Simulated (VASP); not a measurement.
# GaP (F-43m) in VASP: single point with r2SCAN

Aim: the single point of GaP with r2SCAN.

All numbers are computed with VASP 6.6.1; they aren't measurements. Logs are shortened: lines on timing, memory, paths and dates and some standing lists are left out, and cuts for length are marked.

**1. The cell of the first run**

It takes space group F-43m (No. 216, cubic). Conventional cell: a = 5.439 Å, b = 5.439 Å, c = 5.439 Å, α = 90.00°, β = 90.00°, γ = 90.00°. Ga (site symmetry -43m) has 4 P at 2.36 Å within 3.1 Å. Within 3.1 Å of P (site symmetry -43m) lie 4 Ga at 2.36 Å.

**2. Single point, r2SCAN**

Input file POSCAR:

```
GaP
1.0
    0.0000000000      2.7194371457      2.7194371457
    2.7194371457      0.0000000000      2.7194371457
    2.7194371457      2.7194371457      0.0000000000
Ga P
1 1
Direct
    0.0000000000      0.0000000000      0.0000000000
    0.2500000000      0.2500000000      0.2500000000
```

Input file INCAR.step1:

```
SYSTEM = GaP
  PREC = Accurate
  ENCUT = 550
  ISMEAR = 0
  SIGMA = 0.02
  LREAL = .False.
  LASPH = .True.
  NELM = 120
  NBANDS = 16
  GGA = PE
  ALGO = Normal
  EDIFF = 1E-5
  LWAVE = .True.
  LCHARG = .False.
  GGA_COMPAT = .False.
```

Input file INCAR.step2:

```
SYSTEM = GaP
  PREC = Accurate
  ENCUT = 550
  EDIFF = 1E-6
  ISMEAR = 0
  SIGMA = 0.02
  LREAL = .False.
  LASPH = .True.
  NELM = 120
  ALGO = Normal
  ISIF = 2
  LWAVE = .False.
  LCHARG = .True.
  METAGGA = R2SCAN
  LMIXTAU = .True.
  LELF = .True.
  LVHAR = .True.
  NBANDS = 16
  ISTART = 1
  GGA_COMPAT = .False.
```

Input file KPOINTS:

```
regular mesh
0
Gamma
  8 8 8
  0 0 0
```

Potentials or basis: VASP PAW PBE potentials, release 64 (Ga_d, P).

The run is started by

```console
$ cat potpaw_PBE.64/Ga_d/POTCAR potpaw_PBE.64/P/POTCAR > POTCAR
$ cp INCAR.step1 INCAR
$ mpirun -np 1 vasp_std > vasp.out
$ cp INCAR.step2 INCAR
$ mpirun -np 1 vasp_std > vasp.out
```

OUTCAR:

```text
SYSTEM = GaP
   PREC = Accurate
   ENCUT = 550
   EDIFF = 1E-6
   ISMEAR = 0
   LREAL = .False.
   LASPH = .True.
   NELM = 120
   ISIF = 2
   METAGGA = R2SCAN
   ISTART = 1

 ion  position               nearest neighbor table
   1  0.000  0.000  0.000-   2 2.36   2 2.36   2 2.36   2 2.36
   2  0.250  0.250  0.250-   1 2.36   1 2.36   1 2.36   1 2.36

  LATTYP: Found a face centered cubic cell.
 ALAT       =     5.4388742914

  Lattice vectors:

 A1 = (   0.0000000000,   2.7194371457,   2.7194371457)
 A2 = (   2.7194371457,   0.0000000000,   2.7194371457)
 A3 = (   2.7194371457,   2.7194371457,   0.0000000000)

Analysis of symmetry for initial positions (statically):
=====================================================================
 Subroutine PRICEL returns:
 Original cell was already a primitive cell.

 Routine SETGRP: Setting up the symmetry group for a
 face centered cubic supercell.

 Subroutine GETGRP returns: Found 24 space group operations
 (whereof 24 operations were pure point group operations)
 out of a pool of 48 trial point group operations.

The static configuration has the point symmetry T_d .

Analysis of symmetry for dynamics (positions and initial velocities):
=====================================================================
 Subroutine PRICEL returns:
 Original cell was already a primitive cell.

 Routine SETGRP: Setting up the symmetry group for a
 face centered cubic supercell.

 Subroutine GETGRP returns: Found 24 space group operations
 (whereof 24 operations were pure point group operations)
 out of a pool of 48 trial point group operations.

The dynamic configuration has the point symmetry T_d .

 Subroutine INISYM returns: Found 24 space group operations
 (whereof 24 operations are pure point group operations),
 and found     1 'primitive' translations

----------------------------------------------------------------------------------------

                                     Primitive cell

  volume of cell :      40.2223

  direct lattice vectors                    reciprocal lattice vectors
     0.000000000  2.719437146  2.719437146    -0.183861576  0.183861576  0.183861576
     2.719437146  0.000000000  2.719437146     0.183861576 -0.183861576  0.183861576
     2.719437146  2.719437146  0.000000000     0.183861576  0.183861576 -0.183861576

  length of vectors
     3.845864893  3.845864893  3.845864893     0.318457592  0.318457592  0.318457592

  position of ions in fractional coordinates (direct lattice)
     0.000000000  0.000000000  0.000000000
     0.250000000  0.250000000  0.250000000

  ion indices of the primitive-cell ions
   primitive index   ion index
                 1           1
                 2           2

----------------------------------------------------------------------------------------

 KPOINTS: regular mesh

Automatic generation of k-mesh.
 Grid dimensions read from file:
 generate k-points for:    8    8    8

 Generating k-lattice:

  Cartesian coordinates                     Fractional coordinates (reciprocal lattice)
    -0.022982697  0.022982697  0.022982697     0.125000000  0.000000000  0.000000000
     0.022982697 -0.022982697  0.022982697     0.000000000  0.125000000  0.000000000
     0.022982697  0.022982697 -0.022982697     0.000000000  0.000000000  0.125000000

  Length of vectors
     0.039807199  0.039807199  0.039807199

  Shift w.r.t. Gamma in fractional coordinates (k-lattice)
     0.000000000  0.000000000  0.000000000

 Subroutine IBZKPT returns following result:
 ===========================================

 Found     29 irreducible k-points:

 Following reciprocal coordinates:
            Coordinates               Weight
  0.000000  0.000000  0.000000      1.000000
  0.125000  0.000000  0.000000      8.000000
  0.250000  0.000000  0.000000      8.000000
  0.375000  0.000000  0.000000      8.000000
  0.500000  0.000000  0.000000      4.000000
  0.125000  0.125000  0.000000      6.000000
[... 16 lines left out ...]
  0.500000  0.250000  0.125000     48.000000
 -0.375000  0.250000  0.125000     24.000000
 [... further k-points ...]
   k-points           NKPTS =     29   k-points in BZ     NKDIM =     29   number of bands    NBANDS=     16
   number of dos      NEDOS =    301   number of ions     NIONS =      2
   total plane-waves  NPLWV =  27000
   dimension x,y,z NGX =    30 NGY =   30 NGZ =   30
   dimension x,y,z NGXF=    60 NGYF=   60 NGZF=   60
   ions per type =               1   1
   NGX,Y,Z   is equivalent  to a cutoff of  12.97, 12.97, 12.97 a.u.
   NGXF,Y,Z  is equivalent  to a cutoff of  25.94, 25.94, 25.94 a.u.
 SYSTEM =  GaP
   PREC   = accura    normal or accurate (medium, high low for compatibility)
   ISTART =      1    job   : 0-new  1-cont  2-samecut
   ICHARG =      0    charge: 1-file 2-atom 10-const
   ISPIN  =      1    spin polarized calculation?
   LNONCOLLINEAR =      F non collinear calculations
   LSORBIT =      F    spin-orbit coupling
   LASPH  =      T    aspherical Exc in radial PAW
   ENCUT  =  550.0 eV  40.42 Ry    6.36 a.u.   7.35  7.35  7.35*2*pi/ulx,y,z
   NELM   =    120;   NELMIN=  2; NELMDL=  0     # of ELM steps
   EDIFF  = 0.1E-05   stopping-criterion for ELM
   LREAL  =      F    real-space projection
   EDIFFG = 0.1E-04   stopping-criterion for IOM
   NSW    =      0    number of steps for IOM
   IBRION =     -1    ionic relax: 0-MD 1-quasi-New 2-CG
   NFREE  =      0    steps in history (QN), initial steepest desc. (CG)
   ISIF   =      2    stress and relaxation
   ISYM   =      2    0-nonsym 1-usesym 2-fastsym
   POTIM  = 0.5000    time-step for ionic-motion
   TEBEG  =    0.0;   TEEND  =   0.0 temperature during run
   PSTRESS=    0.0 pullay stress
   NELECT =      18.0000    total number of electrons
   NUPDOWN=      -1.0000    fix difference up-down
   EMIN   =  10.00;   EMAX   =-10.00  energy-range for DOS
   EFERMI =   0.00;   METHOD = LEGACY
   ISMEAR =     0;   SIGMA  =   0.02  broadening in eV -4-tet -1-fermi 0-gaus
   EFERMI_NEDOS =   21; number of points for ismear=-14 and -15
   IALGO  =     38    algorithm
   IMIX   =      4    mixing-type and parameters
     AMIX     =   0.40;   BMIX     =  1.00
     AMIX_MAG =   1.60;   BMIX_MAG =  1.00
  volume/ion in A,a.u.               =      20.11       135.72
  Fermi-wavevector in a.u.,A,eV,Ry     =   1.252208  2.366331 21.334290  1.568026
  Thomas-Fermi vector in A             =   2.386120
   LORBIT       =      0    0 simple, 1 ext, 2 COOP (PROOUT), +10 PAW based schemes
   METAGGA = R2SCAN    functional components
   LHFCALC =     F    Hartree Fock is set to
   AEXX    =    0.0000 exact exchange contribution
   IVDW    =     0    specifies the selected vdW correction
   LEPSILON=     F    determine dielectric tensor
   LRPA    =     F    only Hartree local field effects (RPA)
 non-spin polarized calculation
 Gauss-broadening in eV      SIGMA  =   0.02
  energy-cutoff  :      550.00
  volume of cell :       40.22
 maximum number of plane-waves:      1243
 NGX is ok and might be reduce to    30

 number of electron      17.9999987 magnetization

 Free energy of the ion-electron system (eV)
  ---------------------------------------------------
  ext. energy  EPLUGINS =         0.00000000
  ---------------------------------------------------
  free energy    TOTEN  =       -21.46258972 eV

  energy without entropy =      -21.46258972  energy(sigma->0) =      -21.46258972

 E-fermi :   4.6453     XC(G=0): -10.5802

 val. band max:        4.5281789172   @ k =   0.0000   0.0000   0.0000
 cond. band min:       6.4206092225   @ k =   0.3750   0.3750   0.0000
 fundamental gap:      1.8924303053
 Fermi energy:         4.6453159699

 k-point     1 :       0.0000    0.0000    0.0000
  band No.  band energies     occupation
      1     -10.4720      2.00000
      2     -10.4720      2.00000
      3     -10.4720      2.00000
      4     -10.3563      2.00000
      5     -10.3563      2.00000
      6      -8.5433      2.00000
[... 8 lines left out ...]
     15      14.8096      0.00000
     16      14.8096      0.00000

 k-point     2 :       0.1250    0.0000    0.0000
  band No.  band energies     occupation
      1     -10.4888      2.00000
      2     -10.4668      2.00000
      3     -10.4668      2.00000
      4     -10.3563      2.00000
      5     -10.3563      2.00000
      6      -8.3278      2.00000
[... 8 lines left out ...]
     15      14.1797      0.00000
     16      14.9369      0.00000

 k-point     3 :       0.2500    0.0000    0.0000
  band No.  band energies     occupation
      1     -10.5245      2.00000
      2     -10.4557      2.00000
      3     -10.4557      2.00000
      4     -10.3549      2.00000
      5     -10.3549      2.00000
      6      -7.7201      2.00000
[... 8 lines left out ...]
     15      14.0061      0.00000
     16      15.1097      0.00000

 k-point     4 :       0.3750    0.0000    0.0000
  band No.  band energies     occupation
      1     -10.5554      2.00000
      2     -10.4469      2.00000
      3     -10.4469      2.00000
      4     -10.3511      2.00000
      5     -10.3511      2.00000
      6      -6.8760      2.00000
[... 8 lines left out ...]
     15      15.2864      0.00000
     16      15.2864      0.00000
[... 324 lines left out ...]
 k-point    22 :       0.3750    0.2500    0.1250
  band No.  band energies     occupation
      1     -10.5507      2.00000
      2     -10.4424      2.00000
      3     -10.4382      2.00000
      4     -10.3679      2.00000
      5     -10.3464      2.00000
      6      -7.2052      2.00000
[... 8 lines left out ...]
     15      16.3129      0.00000
     16      17.7506      0.00000

 k-point    23 :       0.5000    0.2500    0.1250
  band No.  band energies     occupation
      1     -10.5685      2.00000
      2     -10.4376      2.00000
      3     -10.4281      2.00000
      4     -10.3657      2.00000
      5     -10.3466      2.00000
      6      -6.4113      2.00000
[... 8 lines left out ...]
     15      16.7972      0.00000
     16      18.1029      0.00000

 k-point    24 :      -0.3750    0.2500    0.1250
  band No.  band energies     occupation
      1     -10.5750      2.00000
      2     -10.4366      2.00000
      3     -10.4244      2.00000
      4     -10.3619      2.00000
      5     -10.3484      2.00000
      6      -5.9330      2.00000
[... 8 lines left out ...]
     15      17.2210      0.00000
     16      17.8191      0.00000

 [... further k-points ...]

------------------------ aborting loop because EDIFF is reached ----------------------------------------

  FORCE on cell =-STRESS in cart. coord.  units (eV):
  Direction    XX          YY          ZZ          XY          YZ          ZX
  --------------------------------------------------------------------------------------
  -------------------------------------------------------------------------------------
  Total        0.1383118      0.1383118      0.1383118      0.0000000      0.0000000      0.0000000
  in kB        5.5093815      5.5093815      5.5093815      0.0000000      0.0000000      0.0000000
  external PRESSURE =       5.5093815 kB  Pullay stress =       0.0000000 kB

 VOLUME and BASIS-vectors are now :
 -----------------------------------------------------------------------------
  energy-cutoff  :      550.00
  volume of cell :       40.22
      direct lattice vectors                 reciprocal lattice vectors
     0.000000000  2.719437146  2.719437146    -0.183861576  0.183861576  0.183861576
     2.719437146  0.000000000  2.719437146     0.183861576 -0.183861576  0.183861576
     2.719437146  2.719437146  0.000000000     0.183861576  0.183861576 -0.183861576

 POSITION                                       TOTAL-FORCE (eV/Angst)
 -----------------------------------------------------------------------------------
      0.00000      0.00000      0.00000        -0.000000      0.000000     -0.000000
      1.35972      1.35972      1.35972         0.000000     -0.000000      0.000000
 -----------------------------------------------------------------------------------
    total drift:                               -0.000002     -0.000002     -0.000002

  FREE ENERGIE OF THE ION-ELECTRON SYSTEM (eV)
  ---------------------------------------------------
  free  energy   TOTEN  =       -21.4625897186 eV

  energy  without entropy=      -21.4625897186  energy(sigma->0) =      -21.46258972
```

It took 1.7 min on 1 thread of Intel Xeon 8481C, shared host; peak memory 0.18 GiB.

What came out:

- Free energy: -21.4626 eV
- Pressure: 0.6 GPa
- Band gap on the k mesh: 1.89 eV (least direct gap 2.40 eV)

Caveat: the PAW data sets were made with another functional, which shifts forces and pressure a little. A k mesh can miss the band edges.
